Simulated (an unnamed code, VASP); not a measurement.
**One calculation of AlInAsP3, two programs**

The input INCAR:

```
SYSTEM = AlInAsP3
ALGO = Normal
EDIFF = 1E-6
ENCUT = 500
GGA = PE
GGA_COMPAT = .False.
ISIF = 2
ISMEAR = 0
LASPH = .True.
LCHARG = .False.
LREAL = .False.
LWAVE = .False.
NBANDS = 27
NELM = 120
PREC = Accurate
SIGMA = 0.1
```

The input KPOINTS:

```
k-points
0
Gamma
  4 4 4
  0 0 0
```

File POSCAR:

```
AlInAsP3
1.0
    5.1389071700      0.0000000000      0.0000000000
    0.0000000000      5.1389071700      0.0000000000
    0.0000000000      0.0000000000      5.6596673600
Al In P As
1 1 3 1
Direct
    0.0000000000      0.0000000000      0.7521677100
    0.5000000000      0.5000000000      0.6710677300
    0.0000000000      0.0000000000      0.0304706600
    0.5000000000      0.5000000000      0.9826068100
    0.5000000000      0.5000000000      0.2864712000
    0.0000000000      0.0000000000      0.3062346800
```

Input for the unnamed code:

```yaml
crystal:
  lattice:
    - [5.13890717, 0.0, 0.0]
    - [0.0, 5.13890717, 0.0]
    - [0.0, 0.0, 5.65966736]
  atoms:
    - { symbol: Al, position: [0.0, 0.0, 0.75216771] }
    - { symbol: In, position: [0.5, 0.5, 0.67106773] }
    - { symbol: P, position: [0.0, 0.0, 0.03047066] }
    - { symbol: P, position: [0.5, 0.5, 0.98260681] }
    - { symbol: P, position: [0.5, 0.5, 0.2864712] }
    - { symbol: As, position: [0.0, 0.0, 0.30623468] }
basis:
  ecutwfc: 420
kpoints:
  mp_grid: { grid: [4, 4, 4] }
hamiltonian:
  xc: pbe
scf:
  occupations: { method: gaussian, width: 0.1 }
  lower_state_search: "off"
output:
  forces: true
  stress: true
  eigenvalues: true
```

Alike in both runs: task single point; functional PBE; k mesh 4 × 4 × 4; occupations gaussian, width 0.1 eV; no spin polarisation.

```csv
,VASP,unnamed code
version,VASP 6.6.1,unnamed code
potentials or method,"VASP PAW PBE potentials, release 64 (Al, In_d, P, As)","scalar-relativistic, plane waves, PAW"
plane-wave cutoff (eV),500,420
valence electrons in the cell,36,46
```

|  | VASP | unnamed code | unnamed code less VASP |
| --- | --- | --- | --- |
| gap on the k mesh at the Fermi level (eV) | none | none | - |
| rms of the force components (eV/Å) | 13.824 | 13.525 | -0.2993 |

Atom by atom the forces differ by 0.411 eV/Å (rms over components). A gap of «none» marks a metal or a gap that the smearing closes. With one functional, cell and mesh, what is left measures potentials, basis and numerics. VASP's potentials hold 36 valence electrons a cell and the unnamed code's 46, so a difference there can come from the potentials and not from the codes.

Time and hardware:

|  | unnamed code | VASP |
| --- | --- | --- |
| wall time | 19 s | not given |
| run on | 1 thread | 1 core |
| processor | Intel Xeon at 2.5 GHz (Skylake/Cascade Lake) | AMD EPYC 7R13 (Zen 3) |
| launch command | `dft run input.yaml --threads 1 --pin off --max-ram 2560MiB --backend cpu --events-out ev --progress --plain --runs-dir out` | `mpirun -np 1 vasp_std > vasp.out` |

Each run was timed once on a host shared with other jobs, which can slow it. A time includes anything else that the run computed. The unnamed code was a development build. These times show the scale of the cost.
